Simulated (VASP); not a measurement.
Wanted: the native input for a VASP 6.6.1 run.

- Task: single point
- Functional: HSE06
- Potentials or basis: VASP PAW PBE potentials, release 64 (Hf_pv, O)
- Cutoff: 520 eV
- k mesh: 4 × 4 × 4
- Occupations: gaussian, width 0.01 eV
- Spin: no spin polarisation
- Dipole correction: no
- Grid for exact exchange (PRECFOCK): Normal
- Further INCAR settings: ALGO = Normal; EDIFF = 1e-06; NBANDS = 18
- Share of exact exchange: 0.25
- Screening parameter: 0.2079 1/Å

HfO2:

```
Hf O
1.0
     3.61685    0.00000    0.00000
     1.80843    3.13228    0.00000
     1.80843    1.04409    2.95315
Hf O
1 2
Cartesian
  0.0000 0.0000 0.0000
  1.8084 1.0441 0.7383
  5.4253 3.1323 2.2149
```

These files were run (other wordings do the same):

POSCAR

```
HfO2
1.0
    3.6168510000      0.0000000000      0.0000000000
    1.8084255000      3.1322848477      0.0000000000
    1.8084255000      1.0440949492      2.9531464752
Hf O
1 2
Direct
    0.0000000000      0.0000000000      0.0000000000
    0.2500000000      0.2500000000      0.2500000000
    0.7500000000      0.7500000000      0.7500000000
```

INCAR.step1

```
SYSTEM = HfO2
PREC = Accurate
ENCUT = 520
EDIFF = 1E-5
ISMEAR = 0
SIGMA = 0.01
LREAL = .False.
LASPH = .True.
NELM = 120
ALGO = Normal
ISIF = 2
LWAVE = .True.
NBANDS = 18
GGA = PE
GGA_COMPAT = .False.
```

INCAR.step2

```
SYSTEM = HfO2
PREC = Accurate
ENCUT = 520
EDIFF = 1E-6
ISMEAR = 0
SIGMA = 0.01
LREAL = .False.
LASPH = .True.
NELM = 120
ALGO = Normal
ISIF = 2
LWAVE = .False.
LCHARG = .True.
GGA = PE
LHFCALC = .True.
HFSCREEN = 0.2079
PRECFOCK = Normal
LELF = .True.
LVHAR = .True.
NBANDS = 18
ISTART = 1
GGA_COMPAT = .False.
```

KPOINTS

```
Automatic mesh
0
Gamma
  4 4 4
  0 0 0
```

Potentials or basis: VASP PAW PBE potentials, release 64 (Hf_pv, O).

Run with:

```bash
$ cat potpaw_PBE.64/Hf_pv/POTCAR potpaw_PBE.64/O/POTCAR > POTCAR
$ cp INCAR.step1 INCAR
$ mpirun -np 1 vasp_std > vasp.out
$ cp INCAR.step2 INCAR
$ mpirun -np 1 vasp_std > vasp.out
```

Results of the run:

* Pressure: -13.3 GPa
* Band gap on the k mesh: 5.26 eV

Caveat: the k points lie up to 0.53 Å⁻¹ apart; the PAW data sets were made with another functional, which shifts forces and pressure a little; spin-orbit coupling is left out, which moves the levels of the heavy elements.

It took 11 min on 1 thread of AMD EPYC 7R13 Processor (Zen 3), on a shared host, peak memory 0.24 GiB.
